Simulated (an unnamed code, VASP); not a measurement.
## Two plane-wave programs on Ba

```
Ba
1.0
     1.89635   -3.54050    0.00000
     1.89635    3.54050    0.00000
     0.00000    0.00000    5.61450
Ba
1
Direct
  0.00000 0.00000 0.00000
```

Change from the starting cell: strain -0.030 along x and y, -0.015 along z, atoms carried along.

Alike in both runs: task single point; functional r2SCAN; k mesh 14 × 14 × 8; occupations gaussian, width 0.15 eV; no spin polarisation.

```csv
,VASP,unnamed code
version,VASP 6.6.1,unnamed code
potentials or method,"VASP PAW PBE potentials, release 64 (Ba_sv)","scalar-relativistic, plane waves, PAW"
plane-wave cutoff (eV),520,500
valence electrons in the cell,10,10
```

The unnamed code gave:

```
gap on the k mesh at the Fermi level (eV)                     : none
pressure (GPa)                                                : 1.0
traceless stress, the component that is largest in VASP (GPa) : -3.75
```

Question: What did VASP give for the same quantities?

Answer: gap on the k mesh at the Fermi level (eV): none; pressure (GPa): 1.1; traceless stress, the component that is largest in VASP (GPa): -3.85.

VASP's potentials were made for PBE, not for r2SCAN. A gap of «none» marks a metal or a gap that the smearing closes. The functional is the same, so the differences come from potentials, cutoffs and numerics.

Neither program's run includes spin-orbit coupling.

How long it took:

|  | VASP | unnamed code |
| --- | --- | --- |
| wall time | not given | 40 s |
| run on | 1 core | 1 thread |
| processor | Intel Xeon 6975P-C (Granite Rapids) | Arm Neoverse V1 |
| launch command | `mpirun -np 1 vasp_std > vasp.out` | `dft run input.yaml --threads 1 --pin off --max-ram 2560MiB --backend cpu --events-out ev --progress --plain --runs-dir out` |

Each time is that of a single run on a shared host, so it is rough. A time includes anything else that the run computed. The unnamed code was a development build. These times show the scale of the cost.
